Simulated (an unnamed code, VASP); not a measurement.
Two plane-wave programs on MnSb

```xyz
2
Lattice="3.1225 0.0000 0.0000 0.0000 3.1225 0.0000 0.0000 0.0000 3.1225" Properties=species:S:1:pos:R:3 pbc="T T T"
Mn    0.0000    0.0000    0.0000
Sb    1.5613    1.5613    1.5613
```

Alike in both runs: task single point; functional PBE; k mesh 12 × 12 × 12; occupations gaussian, width 0.1 eV; no spin polarisation.

```csv
,VASP,unnamed code
version,VASP 6.6.1,unnamed code
potentials or method,"VASP PAW PBE potentials, release 64 (Mn_pv, Sb)","scalar-relativistic, plane waves, PAW"
plane-wave cutoff (eV),520,420
valence electrons in the cell,18,30
```

The unnamed code gave:

| Property | Result |
| --- | --- |
| gap on the k mesh at the Fermi level (eV) | none |
| pressure (GPa) | 5.8 |

**Question.** Estimate VASP's values.

**Answer.** gap on the k mesh at the Fermi level (eV): none; pressure (GPa): 5.7.

A gap of «none» marks a metal or a gap that the smearing closes. The functional is the same, so the differences come from potentials, cutoffs and numerics. VASP's potentials hold 18 valence electrons a cell and the unnamed code's 30, so a difference there can come from the potentials and not from the codes.

Spin-orbit coupling is off throughout.

How long it took:

- unnamed code: 2.2 s of wall time on 1 thread of an Arm Neoverse V2, started by `dft run input.yaml --threads 1 --pin off --max-ram 2560MiB --backend cpu --events-out ev --progress --plain --runs-dir out`.

Each run was timed once on a host shared with other jobs, which can slow it. A run may also have computed things that aren't shown. The unnamed code was a development build.
